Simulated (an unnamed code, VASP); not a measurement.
# One calculation of Al8H, two programs

The input INCAR:

```
SYSTEM = Al8H
  ALGO = Normal
  DIPOL = 0.5 0.5 0.295
  EDIFF = 1E-6
  ENCUT = 520
  GGA = PE
  IDIPOL = 3
  ISIF = 2
  ISMEAR = 0
  LASPH = .TRUE.
  LCHARG = .TRUE.
  LDIPOL = .TRUE.
  LELF = .TRUE.
  LREAL = Auto
  LVACPOTAV = .TRUE.
  LVHAR = .TRUE.
  LWAVE = .FALSE.
  NBANDS = 40
  NELM = 100
  PREC = Accurate
  SIGMA = 0.1
```

Contents of KPOINTS:

```
k-points
0
G
  5 4 1
  0 0 0
```

POSCAR

```
Al8H
1.0
    5.7135165837      0.0000000000      0.0000000000
    0.0000000000      8.0801326415      0.0000000000
    0.0000000000      0.0000000000     22.2432786975
Al H
16 2
Direct
    0.2500000000      0.2500000000      0.1798296040
    0.2500000000      0.7500000000      0.1798296040
    0.7500000000      0.2500000000      0.1798296040
    0.7500000000      0.7500000000      0.1798296040
    0.0000000000      0.0000000000      0.2440458181
    0.0000000000      0.5000000000      0.2440458181
    0.5000000000      0.0000000000      0.2440458181
    0.5000000000      0.5000000000      0.2440458181
    0.2500000000      0.2500000000      0.3102598702
    0.2500000000      0.7500000000      0.3102598702
    0.7500000000      0.2500000000      0.3102598702
    0.7500000000      0.7500000000      0.3102598702
    0.0000000000      0.0000000000      0.3705963860
    0.0000000000      0.5000000000      0.3705963860
    0.5000000000      0.0000000000      0.3705963860
    0.5000000000      0.5000000000      0.3705963860
    0.2500000000      0.1355835614      0.4483726897
    0.2500000000      0.3644164386      0.4483726897
```

Input for the unnamed code:

```yaml
crystal:
  lattice:
    - [5.7135165837, 0.0, 0.0]
    - [0.0, 8.0801326415, 0.0]
    - [0.0, 0.0, 22.2432786975]
  atoms:
    - { symbol: Al, position: [0.25, 0.25, 0.179829604] }
    - { symbol: Al, position: [0.25, 0.75, 0.179829604] }
    - { symbol: Al, position: [0.75, 0.25, 0.179829604] }
    - { symbol: Al, position: [0.75, 0.75, 0.179829604] }
    - { symbol: Al, position: [0.0, 0.0, 0.2440458181] }
    - { symbol: Al, position: [0.0, 0.5, 0.2440458181] }
    - { symbol: Al, position: [0.5, 0.0, 0.2440458181] }
    - { symbol: Al, position: [0.5, 0.5, 0.2440458181] }
    - { symbol: Al, position: [0.25, 0.25, 0.3102598702] }
    - { symbol: Al, position: [0.25, 0.75, 0.3102598702] }
    - { symbol: Al, position: [0.75, 0.25, 0.3102598702] }
    - { symbol: Al, position: [0.75, 0.75, 0.3102598702] }
    - { symbol: Al, position: [0.0, 0.0, 0.370596386] }
    - { symbol: Al, position: [0.0, 0.5, 0.370596386] }
    - { symbol: Al, position: [0.5, 0.0, 0.370596386] }
    - { symbol: Al, position: [0.5, 0.5, 0.370596386] }
    - { symbol: H, position: [0.25, 0.1355835614, 0.4483726897] }
    - { symbol: H, position: [0.25, 0.3644164386, 0.4483726897] }
basis:
  ecutwfc: 420
kpoints:
  mp_grid: { grid: [5, 4, 1] }
hamiltonian:
  xc: pbe
  pseudopotentials: { kind: paw, paw: { folder: soft_1 } }
scf:
  occupations: { method: gaussian, width: 0.1 }
output:
  forces: true
  eigenvalues: true
efield:
  axis: 3
  dipole_correction: true
  ramp_width: 0.04
```

Alike in both runs: task single point; functional PBE; k mesh 5 × 4 × 1; occupations gaussian, width 0.1 eV; no spin polarisation.

|  | VASP | unnamed code |
| --- | --- | --- |
| version | VASP 6.6.1 | unnamed code |
| potentials or method | VASP PAW PBE potentials, release 64 (Al, H) | scalar-relativistic, plane waves, PAW |
| plane-wave cutoff (eV) | 520 | 420 |
| valence electrons in the cell | 50 | 50 |

|  | VASP | unnamed code | unnamed code less VASP |
| --- | --- | --- | --- |
| gap on the k mesh at the Fermi level (eV) | none | none | - |
| rms of the force components (eV/Å) | 0.262 | 0.261 | -0.0003 |
| work function, face that differs most (eV) | 4.12 | 4.12 | -0.004 |

Atom by atom the forces differ by 0.001 eV/Å (rms over components). A gap of «none» marks a metal or a gap that the smearing closes. With one functional, cell and mesh, what is left measures potentials, basis and numerics.

Run times:

|  | unnamed code | VASP |
| --- | --- | --- |
| wall time | 33 s | not given |
| run on | 1 thread | 1 core |
| processor | Arm Neoverse V2 | Intel Xeon Platinum 8259CL (Skylake/Cascade Lake) |
| launch command | `dft run input.yaml --threads 1 --pin off --max-ram 3072MiB --backend cpu --events-out ev --progress --plain --runs-dir out` | `mpirun -np 1 vasp_std > vasp.out` |

Each time is that of a single run on a shared host, so it is rough. A time includes anything else that the run computed. The unnamed code was a development build. These times show the scale of the cost.
